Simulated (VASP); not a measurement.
# Sr7CrO8 (Fm-3m) in VASP: single point with PBEsol+U

Aim: the single point of Sr7CrO8 with PBEsol+U.

Everything below comes from runs of VASP 6.6.1. Logs are shortened: lines on timing, memory, paths and dates and some standing lists are left out, and cuts for length are marked.

**1. The cell of the first run**

The structure is cubic, space group Fm-3m (No. 225). Conventional cell: a = 10.323 Å, b = 10.323 Å, c = 10.323 Å, α = 90.00°, β = 90.00°, γ = 90.00°. Cr (site symmetry m-3m) has 6 O at 2.53 Å within 3.3 Å. Within 3.4 Å of Sr (site symmetry mmm) lie 6 O at 2.58 Å. Within 3.5 Å of Sr (site symmetry m-3m) lie 6 O at 2.63 Å. O (site symmetry -43m) has 6 Sr at 2.58 Å within 3.4 Å. O (site symmetry 4mm) has 1 Cr at 2.53 Å and 5 Sr at 2.58 to 2.63 Å within 3.3 Å.

**2. Single point, PBEsol+U**

Contents of INCAR:

```
SYSTEM = Sr7CrO8
PREC     = Accurate       ! precision mode
ENCUT    = 520            ! plane-wave cutoff, eV
EDIFF    = 1E-6           ! SCF threshold, eV
ISMEAR   = 0              ! smearing method
SIGMA    = 0.05           ! smearing width, eV
LREAL    = Auto         
LASPH    = .TRUE.         ! aspherical terms in the spheres
NELM     = 150            ! most SCF steps
ALGO     = Normal         ! electronic algorithm
ISIF     = 2              ! what is computed and relaxed
LWAVE    = .FALSE.        ! write WAVECAR
LCHARG   = .FALSE.        ! write CHGCAR
LMAXMIX  = 4              ! l up to which the mixer works
LDAU     = .TRUE.         ! DFT+U
LDAUTYPE = 2            
LDAUL    = 2 -1 -1        ! shell
LDAUU    = 3 0 0          ! U, eV
LDAUJ    = 0 0 0        
LDAUPRINT= 1            
GGA      = PS             ! functional
NBANDS   = 79             ! bands
```

Contents of KPOINTS:

```
Automatic mesh
0
G
  3 3 3
  0 0 0
```

Contents of POSCAR:

```
Sr7CrO8
1.0
    0.0000000000      5.1613200000      5.1613200000
    5.1613200000      0.0000000000      5.1613200000
    5.1613200000      5.1613200000      0.0000000000
Cr Sr O
1 7 8
Direct
    1.0000000000      1.0000000000      1.0000000000
    1.0000000000      1.0000000000      0.5000000000
    0.0000000000      0.5000000000      0.0000000000
    0.0000000000      0.5000000000      0.5000000000
    0.5000000000      0.0000000000      0.0000000000
    0.5000000000      0.0000000000      0.5000000000
    0.5000000000      0.5000000000      0.0000000000
    0.5000000000      0.5000000000      0.5000000000
    0.2500000000      0.2500000000      0.2500000000
    0.2452790934      0.2452790934      0.7547209066
    0.2452790934      0.7547209066      0.2452790934
    0.2452790934      0.7547209066      0.7547209066
    0.7547209066      0.2452790934      0.2452790934
    0.7547209066      0.2452790934      0.7547209066
    0.7547209066      0.7547209066      0.2452790934
    0.7500000000      0.7500000000      0.7500000000
```

Potentials or basis: VASP PAW PBE potentials, release 64 (Cr_pv, Sr_sv, O).

Run with:

```console
> cat potpaw_PBE.64/Cr_pv/POTCAR potpaw_PBE.64/Sr_sv/POTCAR potpaw_PBE.64/O/POTCAR > POTCAR
> mpirun -np 1 vasp_std > vasp.out
```

OUTCAR:

```text
SYSTEM = Sr7CrO8
   PREC = Accurate
   ENCUT = 520
   EDIFF = 1E-6
   ISMEAR = 0
   LREAL = Auto
   LASPH = .TRUE.
   NELM = 150
   ISIF = 2
   GGA = PS

 ion  position               nearest neighbor table
   1  0.000  0.000  0.000-  10 2.53  11 2.53  12 2.53  13 2.53  14 2.53  15 2.53   2 3.65   3 3.65
                             5 3.65   2 3.65   4 3.65   6 3.65   3 3.65   4 3.65   7 3.65   5 3.65
   2  0.000  0.000  0.500-   9 2.58  16 2.58  12 2.58  13 2.58  14 2.58  11 2.58   1 3.65   4 3.65
                             6 3.65   1 3.65   3 3.65   5 3.65   3 3.65   4 3.65   8 3.65   5 3.65
   3  0.000  0.500  0.000-   9 2.58  16 2.58  12 2.58  13 2.58  15 2.58  10 2.58   1 3.65   4 3.65
                             7 3.65   2 3.65   4 3.65   8 3.65   1 3.65   2 3.65   5 3.65   5 3.65
   4  0.000  0.500  0.500-   9 2.58  16 2.58  11 2.58  14 2.58  15 2.58  10 2.58   2 3.65   3 3.65
                             8 3.65   1 3.65   3 3.65   7 3.65   1 3.65   2 3.65   6 3.65   6 3.65
   5  0.500  0.000  0.000-   9 2.58  16 2.58  11 2.58  14 2.58  15 2.58  10 2.58   1 3.65   6 3.65
                             7 3.65   2 3.65   6 3.65   8 3.65   3 3.65   7 3.65   8 3.65   1 3.65
   6  0.500  0.000  0.500-   9 2.58  16 2.58  12 2.58  13 2.58  15 2.58  10 2.58   2 3.65   5 3.65
                             8 3.65   1 3.65   5 3.65   7 3.65   4 3.65   7 3.65   8 3.65   1 3.65
   7  0.500  0.500  0.000-   9 2.58  16 2.58  12 2.58  13 2.58  14 2.58  11 2.58   3 3.65   5 3.65
                             8 3.65   4 3.65   6 3.65   8 3.65   1 3.65   5 3.65   6 3.65   1 3.65
   8  0.500  0.500  0.500-  10 2.63  11 2.63  12 2.63  13 2.63  14 2.63  15 2.63   4 3.65   6 3.65
                             7 3.65   3 3.65   5 3.65   7 3.65   2 3.65   5 3.65   6 3.65   2 3.65
   9  0.250  0.250  0.250-   2 2.58   3 2.58   4 2.58   5 2.58   6 2.58   7 2.58
  10  0.245  0.245  0.755-   1 2.53   3 2.58   4 2.58   5 2.58   6 2.58   8 2.63
  11  0.245  0.755  0.245-   1 2.53   2 2.58   4 2.58   5 2.58   7 2.58   8 2.63
  12  0.245  0.755  0.755-   1 2.53   2 2.58   3 2.58   6 2.58   7 2.58   8 2.63
  13  0.755  0.245  0.245-   1 2.53   2 2.58   3 2.58   6 2.58   7 2.58   8 2.63
  14  0.755  0.245  0.755-   1 2.53   2 2.58   4 2.58   5 2.58   7 2.58   8 2.63
  15  0.755  0.755  0.245-   1 2.53   3 2.58   4 2.58   5 2.58   6 2.58   8 2.63
  16  0.750  0.750  0.750-   2 2.58   3 2.58   4 2.58   5 2.58   6 2.58   7 2.58

  LATTYP: Found a face centered cubic cell.
 ALAT       =    10.3226400000

  Lattice vectors:

 A1 = (   0.0000000000,   5.1613200000,   5.1613200000)
 A2 = (   5.1613200000,   0.0000000000,   5.1613200000)
 A3 = (   5.1613200000,   5.1613200000,   0.0000000000)

Analysis of symmetry for initial positions (statically):
=====================================================================
 Subroutine PRICEL returns:
 Original cell was already a primitive cell.

 Routine SETGRP: Setting up the symmetry group for a
 face centered cubic supercell.

 Subroutine GETGRP returns: Found 48 space group operations
 (whereof 48 operations were pure point group operations)
 out of a pool of 48 trial point group operations.

The static configuration has the point symmetry O_h .

Analysis of symmetry for dynamics (positions and initial velocities):
=====================================================================
 Subroutine PRICEL returns:
 Original cell was already a primitive cell.

 Routine SETGRP: Setting up the symmetry group for a
 face centered cubic supercell.

 Subroutine GETGRP returns: Found 48 space group operations
 (whereof 48 operations were pure point group operations)
 out of a pool of 48 trial point group operations.

The dynamic configuration has the point symmetry O_h .

 Subroutine INISYM returns: Found 48 space group operations
 (whereof 48 operations are pure point group operations),
 and found     1 'primitive' translations

----------------------------------------------------------------------------------------

                                     Primitive cell

  volume of cell :     274.9871

  direct lattice vectors                    reciprocal lattice vectors
     0.000000000  5.161320000  5.161320000    -0.096874443  0.096874443  0.096874443
[... 98 lines left out ...]
   NFREE  =      0    steps in history (QN), initial steepest desc. (CG)
   ISIF   =      2    stress and relaxation
   ISYM   =      2    0-nonsym 1-usesym 2-fastsym
   POTIM  = 0.5000    time-step for ionic-motion
   TEBEG  =    0.0;   TEEND  =   0.0 temperature during run
   PSTRESS=    0.0 pullay stress
   NELECT =     130.0000    total number of electrons
   NUPDOWN=      -1.0000    fix difference up-down
   EMIN   =  10.00;   EMAX   =-10.00  energy-range for DOS
   EFERMI =   0.00;   METHOD = LEGACY
   ISMEAR =     0;   SIGMA  =   0.05  broadening in eV -4-tet -1-fermi 0-gaus
   EFERMI_NEDOS =   21; number of points for ismear=-14 and -15
   IALGO  =     38    algorithm
   IMIX   =      4    mixing-type and parameters
     AMIX     =   0.40;   BMIX     =  1.00
     AMIX_MAG =   1.60;   BMIX_MAG =  1.00
  volume/ion in A,a.u.               =      17.19       115.98
  Fermi-wavevector in a.u.,A,eV,Ry     =   1.275318  2.410002 22.129006  1.626436
  Thomas-Fermi vector in A             =   2.408037
   LORBIT       =      0    0 simple, 1 ext, 2 COOP (PROOUT), +10 PAW based schemes
 LDA+U is selected, type is set to LDAUTYPE =  2
   angular momentum for each species LDAUL =     2   -1   -1
   U (eV)           for each species LDAUU =   3.0  0.0  0.0
   J (eV)           for each species LDAUJ =   0.0  0.0  0.0
   GGA     = PS    functional components
   LHFCALC =     F    Hartree Fock is set to
   AEXX    =    0.0000 exact exchange contribution
   IVDW    =     0    specifies the selected vdW correction
   LEPSILON=     F    determine dielectric tensor
   LRPA    =     F    only Hartree local field effects (RPA)
 non-spin polarized calculation
 Gauss-broadening in eV      SIGMA  =   0.05
  energy-cutoff  :      520.00
  volume of cell :      274.99
 maximum number of plane-waves:      7423
 NGX is ok and might be reduce to    54
   NGX = 27   NGY = 27   NGZ = 27

atom =   1  type =  1  l = 2

 onsite density matrix

spin component  1

  0.6039  0.0000  0.0000  0.0000 -0.0000
  0.0000  0.6039  0.0000  0.0000  0.0000
  0.0000  0.0000  0.0882  0.0000  0.0000
  0.0000  0.0000  0.0000  0.6039 -0.0000
 -0.0000  0.0000  0.0000 -0.0000  0.0882

spin component  2

  0.6039  0.0000  0.0000  0.0000 -0.0000
  0.0000  0.6039  0.0000  0.0000  0.0000
  0.0000  0.0000  0.0882  0.0000  0.0000
  0.0000  0.0000  0.0000  0.6039 -0.0000
 -0.0000  0.0000  0.0000 -0.0000  0.0882

 occupancies and eigenvectors

  o =  0.0882  v =  0.0000 -0.0000  0.0003  0.0000 -1.0000  0.0000  0.0000  0.0000  0.0000  0.0000      0.0000  0.0000  0.0000  0.0000  0.0000  0.0000  0.0000  0.0000  0.0000  0.0000
  o =  0.0882  v =  0.0000  0.0000  0.0000  0.0000  0.0000  0.0000 -0.0000  0.0003  0.0000 -1.0000      0.0000  0.0000  0.0000  0.0000  0.0000  0.0000  0.0000  0.0000  0.0000  0.0000
  o =  0.0882  v =  0.0000  0.0000  0.0000  0.0000  0.0000  0.0000 -0.0000 -1.0000 -0.0000 -0.0003      0.0000  0.0000  0.0000  0.0000  0.0000  0.0000  0.0000  0.0000  0.0000  0.0000
  o =  0.0882  v =  0.0000 -0.0000 -1.0000 -0.0000 -0.0003  0.0000  0.0000  0.0000  0.0000  0.0000      0.0000  0.0000  0.0000  0.0000  0.0000  0.0000  0.0000  0.0000  0.0000  0.0000
  o =  0.6039  v =  0.0000  0.2354  0.0000 -0.9719  0.0000  0.0000  0.0000  0.0000  0.0000  0.0000      0.0000  0.0000  0.0000  0.0000  0.0000  0.0000  0.0000  0.0000  0.0000  0.0000
  o =  0.6039  v =  0.0000  0.0000  0.0000  0.0000  0.0000  0.0000  0.2354  0.0000 -0.9719  0.0000      0.0000  0.0000  0.0000  0.0000  0.0000  0.0000  0.0000  0.0000  0.0000  0.0000
  o =  0.6039  v =  0.0000 -0.9719  0.0000 -0.2354 -0.0000  0.0000  0.0000  0.0000  0.0000  0.0000      0.0000  0.0000  0.0000  0.0000  0.0000  0.0000  0.0000  0.0000  0.0000  0.0000
  o =  0.6039  v =  0.0000  0.0000  0.0000  0.0000  0.0000  0.0000 -0.9719  0.0000 -0.2354 -0.0000      0.0000  0.0000  0.0000  0.0000  0.0000  0.0000  0.0000  0.0000  0.0000  0.0000
  o =  0.6039  v =  1.0000  0.0000  0.0000  0.0000  0.0000  0.0000  0.0000  0.0000  0.0000  0.0000      0.0000  0.0000  0.0000  0.0000  0.0000  0.0000  0.0000  0.0000  0.0000  0.0000
  o =  0.6039  v =  0.0000  0.0000  0.0000  0.0000  0.0000  1.0000  0.0000  0.0000  0.0000  0.0000      0.0000  0.0000  0.0000  0.0000  0.0000  0.0000  0.0000  0.0000  0.0000  0.0000

 number of electron     130.0000013 magnetization

 Free energy of the ion-electron system (eV)
  ---------------------------------------------------
  ext. energy  EPLUGINS =         0.00000000
  ---------------------------------------------------
  free energy    TOTEN  =       -99.28446150 eV

  energy without entropy =      -99.23954429  energy(sigma->0) =      -99.26200290

 E-fermi :   2.9927     XC(G=0): -10.2012

 val. band max:        2.9470174147   @ k =  -0.3333   0.3333   0.0000
 cond. band min:       3.0039213579   @ k =  -0.3333   0.3333   0.0000
 fundamental gap:      0.0569039433
 Fermi energy:         2.9926558274

 k-point     1 :       0.0000    0.0000    0.0000
  band No.  band energies     occupation
      1     -39.8581      2.00000
      2     -39.8580      2.00000
      3     -39.8580      2.00000
      4     -31.4193      2.00000
      5     -30.7221      2.00000
      6     -30.6344      2.00000
[... 309 lines left out ...]
     76       7.4057      0.00000
     77       7.5905      0.00000
 [bands above 77 left out]

------------------------ aborting loop because EDIFF is reached ----------------------------------------

  FORCE on cell =-STRESS in cart. coord.  units (eV):
  Direction    XX          YY          ZZ          XY          YZ          ZX
  --------------------------------------------------------------------------------------
  -------------------------------------------------------------------------------------
  Total      -12.1311660    -12.1311660    -12.1311660     -0.0000000     -0.0000000      0.0000000
  in kB      -70.6806888    -70.6806888    -70.6806888     -0.0000000     -0.0000000      0.0000000
  external PRESSURE =     -70.6806888 kB  Pullay stress =       0.0000000 kB

 VOLUME and BASIS-vectors are now :
 -----------------------------------------------------------------------------
  energy-cutoff  :      520.00
  volume of cell :      274.99
      direct lattice vectors                 reciprocal lattice vectors
     0.000000000  5.161320000  5.161320000    -0.096874443  0.096874443  0.096874443
     5.161320000  0.000000000  5.161320000     0.096874443 -0.096874443  0.096874443
     5.161320000  5.161320000  0.000000000     0.096874443  0.096874443 -0.096874443

 POSITION                                       TOTAL-FORCE (eV/Angst)
 -----------------------------------------------------------------------------------
      0.00000      0.00000      0.00000         0.000000      0.000000      0.000000
      2.58066      2.58066      0.00000         0.000000      0.000000      0.000000
      2.58066      0.00000      2.58066         0.000000     -0.000000      0.000000
      5.16132      2.58066      2.58066         0.000000      0.000000      0.000000
      0.00000      2.58066      2.58066         0.000000      0.000000     -0.000000
      2.58066      5.16132      2.58066         0.000000      0.000000      0.000000
[... 8 lines left out ...]
      5.16132      5.16132      7.79071         0.000000      0.000000      0.346105
      7.74198      7.74198      7.74198         0.000000     -0.000000     -0.000000
 -----------------------------------------------------------------------------------
    total drift:                               -0.000000     -0.000000      0.000000

  FREE ENERGIE OF THE ION-ELECTRON SYSTEM (eV)
  ---------------------------------------------------
  free  energy   TOTEN  =       -99.2844614977 eV

  energy  without entropy=      -99.2395442949  energy(sigma->0) =      -99.26200290
```

Wall time 13 min (1 thread of Intel Xeon Platinum 8259CL at 2.50GHz (Skylake/Cascade Lake), shared host); peak memory 0.42 GiB.

What came out:

```
Free energy            : -99.2845 eV
Pressure               : -7.1 GPa
Largest force          : 0.346 eV/Å
Band gap on the k mesh : zero (bands 65 and 66 overlap by 0.21 eV)
```

Forces on the atoms (eV/Å):
```
Cr   0.000  0.000  0.000
Sr   0.000  0.000  0.000
Sr   0.000  0.000  0.000
Sr   0.000  0.000  0.000
Sr   0.000  0.000  0.000
Sr   0.000  0.000  0.000
Sr   0.000  0.000  0.000
Sr   0.000  0.000  0.000
O    0.000  0.000  0.000
O    0.000  0.000 -0.346
O    0.000 -0.346  0.000
O    0.346  0.000  0.000
O   -0.346  0.000  0.000
O    0.000  0.346  0.000
O    0.000  0.000  0.346
O    0.000  0.000  0.000
```

Eigenvalues of the final occupation matrices:
```csv
site,spin,trace,eigenvalues
site 1 d,1,1.99,0.09 0.09 0.60 0.60 0.60
site 1 d,2,1.99,0.09 0.09 0.60 0.60 0.60
```

Caveat: the cell stands under tension; the PAW data sets were made with another functional, which shifts forces and pressure a little; the run has no spin polarisation; U without spin polarisation on a metal has little footing.

The gap in the log of VASP goes by the Fermi energy; the results here count the filled bands.